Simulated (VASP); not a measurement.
**Sn: relaxation of cell and atoms with LDA**

The system is Sn.

```
CELL_PARAMETERS angstrom
5.07565 0.00000 0.00000
-2.53783 4.39564 0.00000
0.00000 0.00000 3.07097
ATOMIC_POSITIONS crystal
Sn 0.00000 0.00000 0.00000
Sn 0.33333 0.66667 0.50000
Sn 0.66667 0.33333 0.50000
```

This isn't the form of Sn at room conditions, which is tetragonal (white tin).

- Program: VASP 6.6.1
- Task: relaxation of cell and atoms
- Functional: LDA
- Potentials or basis: VASP PAW LDA potentials, release 64 (Sn_d)
- Cutoff: 600 eV
- k mesh: 7 × 7 × 10
- Occupations: fermi-dirac, width 0.05 eV
- Spin: no spin polarisation
- Target pressure: 9 GPa
- Dipole correction: no
- Further INCAR settings: ALGO = Normal; EDIFF = 1e-07; IBRION = 2; EDIFFG = -0.005; NSW = 32; ISIF = 3

| Item | Value |
| --- | --- |
| Relaxed volume | 22.87 Å³/atom |
| Relaxed cell | a = 5.079 Å, b = 5.079 Å, c = 3.072 Å, α = 90.00°, β = 90.00°, γ = 120.00° |
| Space group after relaxing (to 0.1 Å) | P6/mmm (No. 191) |
| Energy change on relaxing (the run minimises the enthalpy) | -1.8 meV/atom |
| Ionic steps | 3 |
| Pressure after relaxing | 9.0 GPa |
| Band gap on the k mesh | zero (bands 21 and 22 overlap by 5.20 eV) |

The path:
```
step  energy change (eV)  largest force (eV/Å)  pressure (GPa)  volume (Å³)
   1              0.0000                0.0000            9.10        68.52
   2             -0.0079                0.0000            8.92        68.66
   3             -0.0054                0.0000            9.00        68.61
```

Final structure:
```cif
data_structure
_symmetry_space_group_name_H-M 'P 1'
_symmetry_Int_Tables_number 1
_cell_length_a 5.0786
_cell_length_b 5.0786
_cell_length_c 3.0717
_cell_angle_alpha 90.000
_cell_angle_beta 90.000
_cell_angle_gamma 120.000
_cell_volume 68.61
loop_
_atom_site_label
_atom_site_type_symbol
_atom_site_fract_x
_atom_site_fract_y
_atom_site_fract_z
_atom_site_occupancy
Sn1 Sn 0.00000 0.00000 0.00000 1
Sn2 Sn 0.33333 0.66667 0.50000 1
Sn3 Sn 0.66667 0.33333 0.50000 1
```

Levels at points of the mesh, in eV from the Fermi level:
| k point | band 19 | band 20 | band 21 | band 22 | band 23 | band 24 |
| --- | --- | --- | --- | --- | --- | --- |
| (0.00, 0.00, 0.00) | -3.26 | -3.26 | -3.15 | -3.15 | 3.32 | 7.26 |
| (0.00, 0.00, 0.50) | -1.17 | -1.13 | -0.86 | -0.86 | -0.69 | 0.58 |

Run time: 3.4 min on 1 thread of Oxide Virtual Turin-like Processor (shared host), peak memory 0.19 GiB.

Caveat: the cell is relaxed towards a set pressure, so the run minimises the enthalpy, not the energy; spin-orbit coupling is left out, which moves the levels of the heavy elements.
